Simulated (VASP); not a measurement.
A run of VASP 6.6.1 is set up as follows.

POSCAR

```
BeS
1.0
    0.0000000000      2.4502256100      2.4502256100
    2.4502256100      0.0000000000      2.4502256100
    2.4502256100      2.4502256100      0.0000000000
Be S
1 1
Direct
    0.0000000000      0.0000000000      0.0000000000
    0.2500000000      0.2500000000      0.2500000000
```

The input INCAR.step1:

```
PREC = Accurate
ENCUT = 520
ISMEAR = -1
SIGMA = 0.02
LREAL = False
LASPH = True
NELM = 100
GGA = PE
ALGO = Normal
EDIFF = 1E-4
LWAVE = True
LCHARG = False
```

The input INCAR.step2:

```
PREC = Accurate
ENCUT = 520
EDIFF = 1E-6
ISMEAR = -1
SIGMA = 0.02
LREAL = False
LASPH = True
NELM = 100
ALGO = Normal
ISIF = 2
LWAVE = False
LCHARG = False
METAGGA = R2SCAN
LMIXTAU = True
IBRION = 2
NSW = 50
EDIFFG = -0.01
ISTART = 1
```

File KPOINTS:

```
Automatic mesh
0
Gamma
  10 10 10
```

Potentials or basis: VASP PAW PBE potentials, release 64 (Be, S).

Run with:

```sh
$ cat potpaw_PBE.64/Be/POTCAR potpaw_PBE.64/S/POTCAR > POTCAR
$ cp INCAR.step1 INCAR
$ mpirun -np 1 vasp_std > vasp.out
$ cp INCAR.step2 INCAR
$ mpirun -np 1 vasp_std > vasp.out
```

Predict the band gap on the k mesh.

3.64 eV (least direct gap 6.25 eV).

Final structure:
```
Be S
1.0
     0.00000    2.45023    2.45023
     2.45023    0.00000    2.45023
     2.45023    2.45023    0.00000
Be S
1 1
Cartesian
  0.0000 0.0000 0.0000
  1.2251 1.2251 1.2251
```

Caveat: the relaxation stopped at its first step, so nothing moved; the PAW data sets were made with another functional, which shifts forces and pressure a little. r2SCAN opens gaps a little over a GGA but as a rule still falls short of measured ones.

Run time: a run of the r2SCAN relaxation behind this (2 atoms in its input) took 24 s of wall time on one MPI rank of Intel Xeon 6975P-C (Granite Rapids). The host was shared with other jobs, which can slow a run.
